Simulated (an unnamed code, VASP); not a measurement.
**One calculation of TiAl3H, two programs**

Contents of INCAR:

```
SYSTEM = TiAl3H
ALGO = Normal
DIPOL = 0.5 0.5 0.315
EDIFF = 1E-6
ENCUT = 520
GGA = CA
IDIPOL = 3
ISIF = 2
ISMEAR = 0
LASPH = .True.
LCHARG = .False.
LDIPOL = .True.
LREAL = .False.
LWAVE = .False.
NBANDS = 33
NELM = 80
PREC = Accurate
SIGMA = 0.1
```

The input KPOINTS:

```
k-points
0
Gamma
  6 6 1
  0 0 0
```

The input POSCAR:

```
TiAl3H
1.0
    5.0133158832      0.0000000000      0.0000000000
    2.1650041019      4.5217356605      0.0000000000
    0.0000000000      0.0000000000     22.0677223531
Al Ti H
6 2 2
Direct
    0.5000000000      0.0000000000      0.1812602105
    0.0000000000      0.5000000000      0.1812602105
    0.0000000000      0.0000000000      0.2418017965
    0.0000000000      0.5000000000      0.3061179612
    0.5000000000      0.0000000000      0.3061179612
    0.5000000000      0.5000000000      0.3655892631
    0.5000000000      0.5000000000      0.2418017965
    0.0000000000      0.0000000000      0.3624433202
    0.0000000000     -0.1177863142      0.4834083999
    0.0000000000      0.1177863142      0.4834083999
```

Input for the unnamed code:

```yaml
crystal:
  lattice:
    - [5.0133158832, 0.0, 0.0]
    - [2.1650041019, 4.5217356605, 0.0]
    - [0.0, 0.0, 22.0677223531]
  atoms:
    - { symbol: Al, position: [0.5, 0.0, 0.1812602105] }
    - { symbol: Al, position: [0.0, 0.5, 0.1812602105] }
    - { symbol: Ti, position: [0.5, 0.5, 0.2418017965] }
    - { symbol: Al, position: [0.0, 0.0, 0.2418017965] }
    - { symbol: Al, position: [0.0, 0.5, 0.3061179612] }
    - { symbol: Al, position: [0.5, 0.0, 0.3061179612] }
    - { symbol: Ti, position: [0.0, 0.0, 0.3624433202] }
    - { symbol: Al, position: [0.5, 0.5, 0.3655892631] }
    - { symbol: H, position: [0.0, -0.1177863142, 0.4834083999] }
    - { symbol: H, position: [0.0, 0.1177863142, 0.4834083999] }
basis:
  ecutwfc: 420
kpoints:
  mp_grid: { grid: [6, 6, 1] }
hamiltonian:
  xc: lda
  pseudopotentials: { kind: paw, paw: { folder: soft_1 } }
scf:
  occupations: { method: gaussian, width: 0.1 }
output:
  forces: true
  eigenvalues: true
efield:
  axis: 3
  dipole_correction: true
  ramp_width: 0.04
```

Alike in both runs: task single point; functional LDA; k mesh 6 × 6 × 1; occupations gaussian, width 0.1 eV; no spin polarisation.

|  | VASP | unnamed code |
| --- | --- | --- |
| version | VASP 6.6.1 | unnamed code |
| potentials or method | VASP PAW LDA potentials, release 64 (Al, Ti_sv, H) | scalar-relativistic, plane waves, PAW |
| plane-wave cutoff (eV) | 520 | 420 |
| valence electrons in the cell | 44 | 44 |

```tsv
	VASP	unnamed code	unnamed code less VASP
gap on the k mesh at the Fermi level (eV)	none	none	-
rms of the force components (eV/Å)	0.990	0.991	+0.0011
```

The unnamed code warns that its potentials were made for another functional, while VASP's fit it. LDA's correlation is that of Perdew and Zunger in VASP and of Perdew and Wang (1992) in the unnamed code. A gap of «none» marks a metal or a gap that the smearing closes.

Time and hardware:

|  | unnamed code | VASP |
| --- | --- | --- |
| wall time | 39 s | not given |
| run on | 1 thread | 1 core |
| processor | Arm Neoverse V1 | Intel Xeon 6975P-C (Granite Rapids) |
| launch command | `dft run input.yaml --threads 1 --pin off --max-ram 3072MiB --backend cpu --events-out ev --progress --plain --runs-dir out` | `mpirun -np 1 vasp_std > vasp.out` |

Each time is that of a single run on a host shared with other jobs, which can slow it. A run may also have computed things that aren't shown. The unnamed code was a development build.
